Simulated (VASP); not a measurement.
# Ti in VASP: relaxation of the atoms with r2SCAN

Aim: the relaxation of the atoms of Ti with r2SCAN.

Program: VASP 6.6.1. These are calculated values, not measurements. Logs are shortened: lines on timing, memory, paths and dates and some standing lists are left out, and cuts for length are marked.

## 1. The cell of the first run

The cell holds a slab with vacuum, 5 atoms: a = 2.935 Å, b = 2.935 Å, c = 24.276 Å, α = 90.00°, β = 90.00°, γ = 120.00°.

## 2. Relaxation of the atoms, r2SCAN

POSCAR reads:

```
Ti
1.0
    2.9351862674      0.0000000000      0.0000000000
   -1.4675931337      2.5419458724      0.0000000000
    0.0000000000      0.0000000000     24.2760974538
Ti
5
Direct
    0.3333333333      0.6666666667      0.3089458680
    0.6666666667      0.3333333333      0.4044729340
    0.3333333333      0.6666666667      0.5000000000
    0.6666666667      0.3333333333      0.5955270660
    0.3333333333      0.6666666667      0.6910541320
```

INCAR.step1 reads:

```
SYSTEM = Ti
ALGO = Normal
DIPOL = 0.5 0.5 0.500
EDIFF = 1E-4
ENCUT = 520
GGA = PE
IDIPOL = 3
ISMEAR = 0
KPAR = 2
LASPH = .True.
LCHARG = .False.
LDIPOL = .True.
LREAL = .False.
LWAVE = .True.
NELM = 80
PREC = Accurate
SIGMA = 0.1
```

INCAR.step2 reads:

```
SYSTEM = Ti
ALGO = Normal
DIPOL = 0.5 0.5 0.500
EDIFF = 1E-6
EDIFFG = -0.02
ENCUT = 520
IBRION = 2
IDIPOL = 3
ISIF = 2
ISMEAR = 0
ISTART = 1
KPAR = 2
LASPH = .True.
LCHARG = .False.
LDIPOL = .True.
LMIXTAU = .True.
LREAL = .False.
LWAVE = .False.
METAGGA = R2SCAN
NELM = 80
NSW = 80
PREC = Accurate
SIGMA = 0.1
```

KPOINTS reads:

```
k-points
0
Gamma
  12 12 1
  0 0 0
```

Potentials or basis: VASP PAW PBE potentials, release 64 (Ti_sv).

Run with:

```sh
$ cat potpaw_PBE.64/Ti_sv/POTCAR > POTCAR
$ cp INCAR.step1 INCAR
$ mpirun -np 2 vasp_std > vasp.out
$ cp INCAR.step2 INCAR
$ mpirun -np 2 vasp_std > vasp.out
```

OUTCAR:

```text
SYSTEM = Ti
   EDIFF = 1E-6
   EDIFFG = -0.02
   ENCUT = 520
   IBRION = 2
   ISIF = 2
   ISMEAR = 0
   ISTART = 1
   LASPH = .True.
   LREAL = .False.
   METAGGA = R2SCAN
   NELM = 80
   NSW = 80
   PREC = Accurate

 ion  position               nearest neighbor table
   1  0.333  0.667  0.309-   2 2.87   2 2.87   2 2.87
   2  0.667  0.333  0.404-   1 2.87   3 2.87   1 2.87   3 2.87   1 2.87   3 2.87
   3  0.333  0.667  0.500-   2 2.87   4 2.87   2 2.87   4 2.87   2 2.87   4 2.87
   4  0.667  0.333  0.596-   5 2.87   3 2.87   5 2.87   3 2.87   5 2.87   3 2.87
   5  0.333  0.667  0.691-   4 2.87   4 2.87   4 2.87

  LATTYP: Found a hexagonal cell.
 ALAT       =     2.9351862674
 C/A-ratio  =     8.2707178496

  Lattice vectors:

 A1 = (   2.9351862674,   0.0000000000,   0.0000000000)
 A2 = (  -1.4675931337,   2.5419458724,   0.0000000000)
 A3 = (   0.0000000000,   0.0000000000,  24.2760974538)

Analysis of symmetry for initial positions (statically):
=====================================================================
 Subroutine PRICEL returns:
 Original cell was already a primitive cell.

 Routine SETGRP: Setting up the symmetry group for a
 hexagonal supercell.

 Subroutine GETGRP returns: Found 12 space group operations
 (whereof 12 operations were pure point group operations)
 out of a pool of 24 trial point group operations.

The static configuration has the point symmetry D_3h.

Analysis of symmetry for dynamics (positions and initial velocities):
=====================================================================
 Subroutine PRICEL returns:
 Original cell was already a primitive cell.

 Routine SETGRP: Setting up the symmetry group for a
 hexagonal supercell.

 Subroutine GETGRP returns: Found 12 space group operations
 (whereof 12 operations were pure point group operations)
 out of a pool of 24 trial point group operations.

The dynamic configuration has the point symmetry D_3h.

 Subroutine INISYM returns: Found 12 space group operations
 (whereof 12 operations are pure point group operations),
 and found     1 'primitive' translations

----------------------------------------------------------------------------------------

                                     Primitive cell

  volume of cell :     181.1260

  direct lattice vectors                    reciprocal lattice vectors
     2.935186267  0.000000000  0.000000000     0.340693881  0.196699704  0.000000000
    -1.467593134  2.541945872  0.000000000     0.000000000  0.393399407  0.000000000
     0.000000000  0.000000000 24.276097454     0.000000000  0.000000000  0.041192782

  length of vectors
     2.935186267  2.935186267 24.276097454     0.393399407  0.393399407  0.041192782

  position of ions in fractional coordinates (direct lattice)
     0.333333333  0.666666667  0.308945868
     0.666666667  0.333333333  0.404472934
     0.333333333  0.666666667  0.500000000
     0.666666667  0.333333333  0.595527066
     0.333333333  0.666666667  0.691054132

  ion indices of the primitive-cell ions
   primitive index   ion index
                 1           1
                 2           2
                 3           3
                 4           4
                 5           5

----------------------------------------------------------------------------------------

 KPOINTS: k-points

Automatic generation of k-mesh.
 Grid dimensions read from file:
 generate k-points for:   12   12    1

 Generating k-lattice:

  Cartesian coordinates                     Fractional coordinates (reciprocal lattice)
     0.028391157  0.016391642  0.000000000     0.083333333  0.000000000  0.000000000
     0.000000000  0.032783284  0.000000000     0.000000000  0.083333333  0.000000000
     0.000000000  0.000000000  0.041192782     0.000000000  0.000000000  1.000000000

  Length of vectors
     0.032783284  0.032783284  0.041192782

  Shift w.r.t. Gamma in fractional coordinates (k-lattice)
     0.000000000  0.000000000  0.000000000
[... 32 lines left out ...]
   ions per type =               5
   NGX,Y,Z   is equivalent  to a cutoff of  13.59, 13.59, 13.15 a.u.
   NGXF,Y,Z  is equivalent  to a cutoff of  27.19, 27.19, 26.30 a.u.
 SYSTEM =  Ti
   PREC   = accura    normal or accurate (medium, high low for compatibility)
   ISTART =      1    job   : 0-new  1-cont  2-samecut
   ICHARG =      0    charge: 1-file 2-atom 10-const
   ISPIN  =      1    spin polarized calculation?
   LNONCOLLINEAR =      F non collinear calculations
   LSORBIT =      F    spin-orbit coupling
   LASPH  =      T    aspherical Exc in radial PAW
   ENCUT  =  520.0 eV  38.22 Ry    6.18 a.u.   5.46  5.46 45.14*2*pi/ulx,y,z
   NELM   =     80;   NELMIN=  2; NELMDL=  0     # of ELM steps
   EDIFF  = 0.1E-05   stopping-criterion for ELM
   LREAL  =      F    real-space projection
   EDIFFG = -.2E-01   stopping-criterion for IOM
   NSW    =     80    number of steps for IOM
   IBRION =      2    ionic relax: 0-MD 1-quasi-New 2-CG
   NFREE  =      1    steps in history (QN), initial steepest desc. (CG)
   ISIF   =      2    stress and relaxation
   ISYM   =      2    0-nonsym 1-usesym 2-fastsym
   POTIM  = 0.5000    time-step for ionic-motion
   TEBEG  =    0.0;   TEEND  =   0.0 temperature during run
   PSTRESS=    0.0 pullay stress
   NELECT =      60.0000    total number of electrons
   NUPDOWN=      -1.0000    fix difference up-down
   EMIN   =  10.00;   EMAX   =-10.00  energy-range for DOS
   EFERMI =   0.00;   METHOD = LEGACY
   ISMEAR =     0;   SIGMA  =   0.10  broadening in eV -4-tet -1-fermi 0-gaus
   EFERMI_NEDOS =   21; number of points for ismear=-14 and -15
   IALGO  =     38    algorithm
   IMIX   =      4    mixing-type and parameters
     AMIX     =   0.40;   BMIX     =  1.00
     AMIX_MAG =   1.60;   BMIX_MAG =  1.00
  volume/ion in A,a.u.               =      36.23       244.46
  Fermi-wavevector in a.u.,A,eV,Ry     =   1.132744  2.140575 17.457747  1.283108
  Thomas-Fermi vector in A             =   2.269445
   LORBIT       =      0    0 simple, 1 ext, 2 COOP (PROOUT), +10 PAW based schemes
   METAGGA = R2SCAN    functional components
   LHFCALC =     F    Hartree Fock is set to
   AEXX    =    0.0000 exact exchange contribution
   IVDW    =     0    specifies the selected vdW correction
   LEPSILON=     F    determine dielectric tensor
   LRPA    =     F    only Hartree local field effects (RPA)
 conjugate gradient relaxation of ions
 non-spin polarized calculation
 Gauss-broadening in eV      SIGMA  =   0.10
  energy-cutoff  :      520.00
  volume of cell :      181.13
 maximum number of plane-waves:      4987
 NGX is ok and might be reduce to    24

--------------------------------------- Ionic step        1  -------------------------------------------

 number of electron      59.9999990 magnetization

 Free energy of the ion-electron system (eV)
  ---------------------------------------------------
  ext. energy  EPLUGINS =         0.00000000
  ---------------------------------------------------
  free energy    TOTEN  =       -62.61816468 eV

  energy without entropy =      -62.56655220  energy(sigma->0) =      -62.59235844

------------------------ aborting loop because EDIFF is reached ----------------------------------------

  FORCE on cell =-STRESS in cart. coord.  units (eV):
  Direction    XX          YY          ZZ          XY          YZ          ZX
  --------------------------------------------------------------------------------------
  -------------------------------------------------------------------------------------
  Total       -1.5302067     -1.5302067     -1.9034950     -0.0000000      0.0000000      0.0000000
  in kB      -13.5356724    -13.5356724    -16.8376501     -0.0000000      0.0000000      0.0000000
  external PRESSURE =     -14.6363316 kB  Pullay stress =       0.0000000 kB
[... 137 lines left out ...]
  FREE ENERGIE OF THE ION-ELECTRON SYSTEM (eV)
  ---------------------------------------------------
  free  energy   TOTEN  =       -62.7194799139 eV

  energy  without entropy=      -62.6804806524  energy(sigma->0) =      -62.69998028

 dipolmoment           0.000000      0.000000      0.000000 electrons x Angstroem

--------------------------------------- Ionic step        5  -------------------------------------------

 number of electron      59.9999989 magnetization

------------------------ aborting loop because EDIFF is reached ----------------------------------------

 vacuum level on the upper side and lower side of the slab       (xc-potential included)         0.065         0.065

  FORCE on cell =-STRESS in cart. coord.  units (eV):
  Direction    XX          YY          ZZ          XY          YZ          ZX
  --------------------------------------------------------------------------------------
  -------------------------------------------------------------------------------------
  Total       -0.7962788     -0.7962788     -0.4567604     -0.0000000      0.0000000     -0.0000000
  in kB       -7.0436033     -7.0436033     -4.0403428     -0.0000000      0.0000000     -0.0000000
  external PRESSURE =      -6.0425165 kB  Pullay stress =       0.0000000 kB
[... 26 lines left out ...]
--------------------------------------- Ionic step        6  -------------------------------------------

 number of electron      59.9999990 magnetization

 dipolmoment           0.000000      0.000000     -0.000000 electrons x Angstroem

 Free energy of the ion-electron system (eV)
  ---------------------------------------------------
  ext. energy  EPLUGINS =         0.00000000
  ---------------------------------------------------
  free energy    TOTEN  =       -62.72175210 eV

  energy without entropy =      -62.68301302  energy(sigma->0) =      -62.70238256

 E-fermi :   1.7513     XC(G=0):  -6.6775

 val. band max:        1.7499855933   @ k =   0.1667   0.0833   0.0000
 cond. band min:       1.7597940774   @ k =   0.3333   0.1667   0.0000
 fundamental gap:      0.0098084841
 Fermi energy:         1.7512581578

 k-point     1 :       0.0000    0.0000    0.0000
  band No.  band energies     occupation
      1     -57.5082      2.00000
      2     -57.5069      2.00000
      3     -57.3953      2.00000
      4     -57.2858      2.00000
      5     -57.2705      2.00000
      6     -33.0088      2.00000
[... 730 lines left out ...]
     35       2.1366      0.00000
     36       2.2006      0.00000

------------------------ aborting loop because EDIFF is reached ----------------------------------------

 vacuum level on the upper side and lower side of the slab       (xc-potential included)        -0.024        -0.024

  FORCE on cell =-STRESS in cart. coord.  units (eV):
  Direction    XX          YY          ZZ          XY          YZ          ZX
  --------------------------------------------------------------------------------------
  -------------------------------------------------------------------------------------
  Total       -0.6571982     -0.6571982     -0.1018438      0.0000000      0.0000000      0.0000000
  in kB       -5.8133453     -5.8133453     -0.9008749      0.0000000      0.0000000      0.0000000
  external PRESSURE =      -4.1758552 kB  Pullay stress =       0.0000000 kB
[... 20 lines left out ...]
  FREE ENERGIE OF THE ION-ELECTRON SYSTEM (eV)
  ---------------------------------------------------
  free  energy   TOTEN  =       -62.7217521018 eV

  energy  without entropy=      -62.6830130153  energy(sigma->0) =      -62.70238256

 reached required accuracy - stopping structural energy minimisation

 vacuum level on the upper side and lower side of the slab         6.325         6.325
```

Wall time 21 min (2 MPI ranks of Intel Xeon 6975P-C (Granite Rapids), shared host); peak memory 0.4 GiB.

Results:

- Free energy: -62.7218 eV
- Energy gained by relaxing: 20.7 meV/atom
- Ionic steps: 6
- Largest force after relaxing: 0.019 eV/Å
- Band gap on the k mesh: zero (bands 30 and 31 overlap by 1.15 eV)

Forces on the atoms (eV/Å):
```
Ti   0.000  0.000 -0.005
Ti   0.000  0.000  0.019
Ti   0.000  0.000  0.000
Ti   0.000  0.000 -0.019
Ti   0.000  0.000  0.005
```

The path:
```csv
step,energy change (eV),largest force (eV/Å),pressure (GPa)
1,0.0000,0.6535,-1.46
2,-0.0587,0.4427,-1.25
3,-0.0989,0.0476,-0.62
4,-0.1013,0.0453,-0.70
5,-0.1024,0.0297,-0.60
6,-0.1036,0.0189,-0.42
```

Final structure:
```yaml
crystal:
  lattice:
    - [2.93519, 0.00000, 0.00000]
    - [-1.46759, 2.54195, 0.00000]
    - [0.00000, 0.00000, 24.27610]
  atoms:
    - { symbol: Ti, position: [0.33333, 0.66667, 0.31300] }
    - { symbol: Ti, position: [0.66667, 0.33333, 0.40197] }
    - { symbol: Ti, position: [0.33333, 0.66667, 0.50000] }
    - { symbol: Ti, position: [0.66667, 0.33333, 0.59803] }
    - { symbol: Ti, position: [0.33333, 0.66667, 0.68700] }
```

Caveat: the PAW data sets were made with another functional, which shifts forces and pressure a little.
